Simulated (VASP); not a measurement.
Write the native input for VASP 6.6.1 that does the following.

```
Task                   : single point
Functional             : PBE
Potentials or basis    : VASP PAW PBE potentials, release 64 (Ca_sv, O)
Cutoff                 : 600 eV
k mesh                 : 6 × 6 × 6
Occupations            : gaussian, width 0.01 eV
Spin                   : no spin polarisation
Dipole correction      : no
Further INCAR settings : ALGO = Normal; EDIFF = 1e-06; NBANDS = 15
```

The structure of CaO lies in POSCAR:

```
CaO
1.0
    0.0000000000      2.4065000000      2.4065000000
    2.4065000000      0.0000000000      2.4065000000
    2.4065000000      2.4065000000      0.0000000000
Ca O
1 1
Direct
    0.0000000000      0.0000000000      0.0000000000
    0.5000000000      0.5000000000      0.5000000000
```

One way to write it, as run:

INCAR

```
ALGO = Normal
EDIFF = 1E-6
ENCUT = 600
GGA = PE
GGA_COMPAT = F
ISIF = 2
ISMEAR = 0
LASPH = T
LCHARG = T
LELF = T
LREAL = F
LVHAR = T
LWAVE = F
NBANDS = 15
NELM = 120
PREC = Accurate
SIGMA = 0.01
```

KPOINTS

```
k-points
0
Gamma
  6 6 6
```

Potentials or basis: VASP PAW PBE potentials, release 64 (Ca_sv, O).

The run is started by

```console
$ cat potpaw_PBE.64/Ca_sv/POTCAR potpaw_PBE.64/O/POTCAR > POTCAR
$ mpirun -np 1 vasp_std > vasp.out
```

Results of the run:

```yaml
Pressure: 1.6 GPa
Band_gap_on_the_k_mesh: 3.64 eV (least direct gap 4.01 eV)
```

It took 7.7 s on 1 thread of AMD EPYC 7R13 Processor (Zen 3), with other jobs on the host, peak memory 0.13 GiB.
